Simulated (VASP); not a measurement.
A run of VASP 6.6.1:

File INCAR:

```
ALGO = Normal
EDIFF = 1E-6
ENCUT = 500
GGA = PE
GGA_COMPAT = F
ISIF = 2
ISMEAR = 0
ISPIN = 2
LASPH = T
LCHARG = T
LDAU = T
LDAUJ = 0 0
LDAUL = 2 -1
LDAUPRINT = 1
LDAUTYPE = 2
LDAUU = 4 0
LELF = T
LMAXMIX = 4
LORBIT = 11
LREAL = F
LVHAR = T
LWAVE = F
MAGMOM = -0.09 0
NBANDS = 21
NELM = 200
PREC = Accurate
SIGMA = 0.05
```

The input KPOINTS:

```
k-points
0
Gamma
  6 6 6
```

POSCAR

```
TeRu
1.0
    0.0000000000      2.8688747200      2.8688747200
    2.8688747200      0.0000000000      2.8688747200
    2.8688747200      2.8688747200      0.0000000000
Ru Te
1 1
Direct
    0.5000000000      0.5000000000      0.5000000000
    0.0000000000      0.0000000000      0.0000000000
```

Potentials or basis: VASP PAW PBE potentials, release 64 (Ru_pv, Te).

Run with:

```console
$ cat potpaw_PBE.64/Ru_pv/POTCAR potpaw_PBE.64/Te/POTCAR > POTCAR
$ mpirun -np 1 vasp_std > vasp.out
```

Hardware: 1 thread of Intel(R) Xeon(R) Processor (Emerald Rapids) (shared host).

Task: Estimate the wall time of this run.

Result: Wall time 35 s on 1 thread of Intel(R) Xeon(R) Processor (Emerald Rapids), with other jobs on the host, peak memory 0.2 GiB. Counts: scf iterations 19, k points 16.
